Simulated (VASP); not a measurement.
# ZnO: single point with revPBE

System: ZnO.

```
Zn O
1.0
     3.24931    0.00000    0.00000
    -1.62465    2.81398    0.00000
     0.00000    0.00000    6.20571
Zn O
2 2
Direct
  0.33333 0.66667 0.41943
  0.66667 0.33333 0.00000
  0.66667 0.33333 0.31794
  0.33333 0.66667 0.73736
```

* Program: VASP 6.6.1
* Task: single point
* Functional: revPBE
* Potentials or basis: VASP PAW PBE potentials, release 64 (Zn, O)
* Cutoff: 520 eV
* k mesh: 5 × 5 × 3
* Occupations: gaussian, width 0.02 eV
* Spin: no spin polarisation

- Largest force: 3.441 eV/Å
- Band gap on the k mesh: zero (filled and empty bands touch)

Forces in eV/Å, atoms in the order of the input:
```
Zn   0.000  0.000  1.863
Zn   0.000  0.000 -3.441
O    0.000  0.000 -1.476
O    0.000  0.000  3.055
```

Levels at points of the mesh, in eV from the Fermi level:
```tsv
k point	band 16	band 17	band 18	band 19	band 20	band 21
(0.00, 0.00, 0.00)	-1.73	-1.32	0.00	0.00	3.72	6.19
```

It took 11 s on 1 thread of Intel(R) Xeon(R) 6975P-C (Granite Rapids), with other jobs on the host, peak memory 0.16 GiB.

Caveat: the k points lie up to 0.45 Å⁻¹ apart; the PAW data sets were made with another functional, which shifts forces and pressure a little.
